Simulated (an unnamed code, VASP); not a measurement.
**One calculation of Al3Cu, two programs**

File INCAR:

```
  ALGO = Fast
  EDIFF = 1E-6
  ENCUT = 520
  ISIF = 2
  ISMEAR = 0
  LASPH = True
  LCHARG = False
  LREAL = False
  LWAVE = False
  NBANDS = 18
  NELM = 80
  PREC = Accurate
  SIGMA = 0.15
```

File KPOINTS:

```
k-points
0
Gamma
  12 12 12
```

File POSCAR:

```
Al3Cu
1.0
    4.0959842269      0.0000000000      0.0000000000
    0.0000000000      4.0959842269      0.0000000000
    0.0000000000      0.0000000000      3.4144124515
Al Cu
3 1
Direct
    0.0000000000      0.5000000000      0.5000000000
    0.5000000000      0.0000000000      0.5000000000
    0.5000000000      0.5000000000      0.0000000000
    0.0000000000      0.0000000000      0.0000000000
```

Input for the unnamed code:

```yaml
crystal:
  lattice:
    - [4.0959842269, 0.0, 0.0]
    - [0.0, 4.0959842269, 0.0]
    - [0.0, 0.0, 3.4144124515]
  atoms:
    - { symbol: Al, position: [0.0, 0.5, 0.5] }
    - { symbol: Al, position: [0.5, 0.0, 0.5] }
    - { symbol: Al, position: [0.5, 0.5, 0.0] }
    - { symbol: Cu, position: [0.0, 0.0, 0.0] }
basis:
  ecutwfc: 520.0
kpoints:
  mp_grid: { grid: [12, 12, 12] }
hamiltonian:
  xc: lda
  pseudopotentials: { kind: paw, paw: { folder: soft_1 } }
scf:
  occupations: { method: gaussian, width: 0.15 }
output:
  forces: true
  stress: true
  eigenvalues: true
```

Alike in both runs: task single point; functional LDA; k mesh 12 × 12 × 12; occupations gaussian, width 0.15 eV; no spin polarisation.

|  | VASP | unnamed code |
| --- | --- | --- |
| version | VASP 6.6.1 | unnamed code |
| potentials or method | VASP PAW LDA potentials, release 64 (Al, Cu), cutoff 520 eV | scalar-relativistic, plane waves, PAW |
| valence electrons in the cell | 20 | 28 |

The unnamed code gave:

```
gap on the k mesh at the Fermi level (eV)                     : none
pressure (GPa)                                                : 0.7
traceless stress, the component that is largest in VASP (GPa) : 4.99
```

Estimate VASP's values.

gap on the k mesh at the Fermi level (eV): none; pressure (GPa): 0.9; traceless stress, the component that is largest in VASP (GPa): 4.95.

LDA's correlation is that of Perdew and Zunger in VASP and of Perdew and Wang (1992) in the unnamed code. A gap of «none» marks a metal or a gap that the smearing closes. VASP's potentials hold 20 valence electrons a cell and the unnamed code's 28, so a difference there can come from the potentials and not from the codes.

How long it took:

- unnamed code: 20 s of wall time on 2 threads of an Arm Neoverse N1, started by `dft run input.yaml --threads 2 --pin off --max-ram 4096MiB --backend cpu --events-out ev --progress --plain --runs-dir out`.

Each run was timed once on a shared host, so it is rough. A run may also have computed things that aren't shown. The unnamed code was a development build. These times show the scale of the cost.
